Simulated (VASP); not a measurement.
Input of a VASP 6.6.1 run:

File INCAR:

```
SYSTEM = Co
PREC     = Accurate       ! precision mode
ENCUT    = 600            ! plane-wave cutoff, eV
EDIFF    = 1E-6           ! SCF threshold, eV
ISMEAR   = -1             ! smearing method
SIGMA    = 0.1            ! smearing width, eV
LREAL    = .False.        ! projectors in reciprocal space
LASPH    = .True.         ! aspherical terms in the spheres
NELM     = 120            ! most SCF steps
ALGO     = Normal         ! electronic algorithm
ISIF     = 2              ! what is computed and relaxed
LWAVE    = .False.        ! write WAVECAR
LCHARG   = .False.        ! write CHGCAR
GGA      = PE             ! functional
NBANDS   = 10             ! bands
GGA_COMPAT= .False.
```

Contents of KPOINTS:

```
regular mesh
0
Gamma
  18 18 18
  0 0 0
```

File POSCAR:

```
Co
1.0
    0.0000000000      1.7289085830      1.7289085830
    1.7289085830      0.0000000000      1.7289085830
    1.7289085830      1.7289085830      0.0000000000
Co
1
Direct
    0.0000000000      0.0000000000      0.0000000000
```

Potentials or basis: VASP PAW PBE potentials, release 64 (Co).

Command:

```sh
$ cat potpaw_PBE.64/Co/POTCAR > POTCAR
$ mpirun -np 1 vasp_std > vasp.out
```

Task: What does it give for the band gap on the k mesh?

Result: Zero (an odd number of electrons rules out a gap without spin polarisation).

Task: Estimate the pressure.

Result: -0.9 GPa.

Caveat: the run has no spin polarisation. Spin polarisation is off, so any magnetic state and its effect on volume and gap are missing.

The PBE single point behind this needed 22 s (wall time) on one MPI rank of Intel Xeon 8259CL. The host was shared, so the time is rough.
